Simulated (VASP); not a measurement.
Input of a VASP 6.6.1 run:

File INCAR:

```
SYSTEM = Al32H
PREC = Accurate
ENCUT = 520
EDIFF = 1E-6
ISMEAR = 0
SIGMA = 0.15
LREAL = Auto
LASPH = .TRUE.
NELM = 60
ALGO = Normal
ISIF = 2
LWAVE = .FALSE.
LCHARG = .FALSE.
GGA = CA
NBANDS = 70
```

KPOINTS

```
regular mesh
0
G
  3 3 3
  0 0 0
```

The input POSCAR:

```
Al32H
1.0
    8.1000000000      0.0000000000      0.0000000000
    0.0000000000      8.1000000000      0.0000000000
    0.0000000000      0.0000000000      8.1000000000
Al H
32 1
Direct
    0.4967909877     -0.0014532099     -0.0005333333
    0.7482356790      0.2447638272     -0.0027756790
    0.7478081481     -0.0006038272      0.2504597531
   -0.0012118519     -0.0014628395     -0.0004591358
    0.2487197531      0.2484770370     -0.0010890123
    0.4991139506      0.4988732099     -0.0011919753
    0.7478470370      0.7476102469     -0.0013974074
    0.2450492593      0.0008258025      0.2500316049
    0.4976141975      0.2493970370      0.2492393827
    0.7547004938      0.4824390123      0.2434493827
    0.4991282716     -0.0007371605      0.4991703704
    0.7490103704      0.2494911111      0.5005677778
    0.7482454321      0.0009562963      0.7533200000
   -0.0012085185      0.4965554321     -0.0005474074
    0.2450132099      0.7479966667     -0.0027495062
    0.0010982716      0.2447982716      0.2500250617
    0.2496425926      0.4973883951      0.2492366667
    0.4827283951      0.7544576543      0.2434858025
   -0.0012119753     -0.0014434568      0.5014230864
    0.2478964198      0.2476680247      0.5003771605
    0.4948728395      0.4946471605      0.5033369136
    0.7548180247      0.7546128395      0.5159996296
    0.2487087654     -0.0009287654      0.7495386420
    0.4979132099      0.2476782716      0.7503674074
    0.7489886420      0.4973900000      0.7486166667
   -0.0003746914      0.7475677778      0.2504623457
   -0.0005006173      0.4988951852      0.4991630864
    0.2497238272      0.7487843210      0.5005724691
   -0.0006979012      0.2484738272      0.7495303704
    0.2479133333      0.4976771605      0.7503602469
    0.4976097531      0.7487606173      0.7486304938
    0.0012007407      0.7480143210      0.7533204938
    0.6837037037      0.6834013580      0.3150904938
```

Potentials or basis: VASP PAW LDA potentials, release 64 (Al, H).

Run with:

```console
$ cat potpaw_LDA.64/Al/POTCAR potpaw_LDA.64/H/POTCAR > POTCAR
$ mpirun -np 1 vasp_std > vasp.out
```

Estimate the pressure.

-2.8 GPa.

What does it give for the largest force?

0.051 eV/Å.

Estimate the band gap on the k mesh.

zero (an odd number of electrons rules out a gap without spin polarisation).

Forces in eV/Å, atoms in the order of the input:
```
Al   0.001  0.001 -0.002
Al   0.000 -0.002 -0.003
Al   0.003 -0.003  0.000
Al   0.002  0.003 -0.001
Al   0.001  0.002  0.002
Al   0.001  0.002  0.001
Al   0.001  0.000  0.004
Al  -0.001  0.001  0.000
Al   0.003  0.002  0.001
Al   0.003 -0.002 -0.003
Al   0.002  0.001  0.001
Al   0.002  0.002 -0.002
Al   0.000 -0.001  0.000
Al   0.001  0.001 -0.002
Al  -0.001 -0.001 -0.002
Al   0.002 -0.003  0.000
Al   0.002  0.002  0.001
Al  -0.002  0.002 -0.004
Al   0.003  0.003 -0.002
Al   0.001  0.000 -0.003
Al   0.000 -0.001 -0.002
Al   0.003  0.002 -0.002
Al   0.004  0.001  0.000
Al   0.002  0.000 -0.001
Al   0.000  0.002 -0.002
Al  -0.004  0.002  0.000
Al   0.000  0.003  0.001
Al   0.001  0.002 -0.002
Al   0.000  0.004  0.000
Al   0.000  0.002  0.000
Al   0.002  0.000 -0.002
Al  -0.001  0.000  0.000
H   -0.030 -0.030  0.027
```

Run time: the LDA single point behind this (33 atoms in its input) needed 10 min of wall time on one MPI rank of Intel Xeon Platinum 8259CL (Skylake/Cascade Lake). The host was shared, so the time is rough.
